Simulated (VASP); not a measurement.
RbBr, 4 atoms in the cell. The typed cell holds 4 atoms: a = 5.876 Å, b = 5.876 Å, c = 6.854 Å, α = 90.00°, β = 90.00°, γ = 120.00°. 

| Item | Value |
| --- | --- |
| Program | VASP 6.6.1 |
| Task | single point |
| Functional | r2SCAN |
| Potentials or basis | VASP PAW PBE potentials, release 64 (Rb_sv, Br) |
| Cutoff | 520 eV |
| k mesh | 6 × 6 × 2 |
| Occupations | fermi-dirac, width 0.026 eV |
| Spin | no spin polarisation |
| Dipole correction | no |
| Further INCAR settings | ALGO = Normal; EDIFF = 1e-06; NBANDS = 24 |

Potentials or basis: VASP PAW PBE potentials, release 64 (Rb_sv, Br).

Launch:

```bash
$ cat potpaw_PBE.64/Rb_sv/POTCAR potpaw_PBE.64/Br/POTCAR > POTCAR
$ cp INCAR.step1 INCAR
$ mpirun -np 1 vasp_std > vasp.out
$ cp INCAR.step2 INCAR
$ mpirun -np 1 vasp_std > vasp.out
```

Hardware: 1 thread of Intel(R) Xeon(R) Platinum 8559C (Emerald Rapids), on a shared host.

**Question.** Estimate the wall time of this run.

**Answer.** Wall time 7.9 min on 1 thread of Intel(R) Xeon(R) Platinum 8559C (Emerald Rapids), on a shared host, peak memory 0.44 GiB. Counts: k points 40.
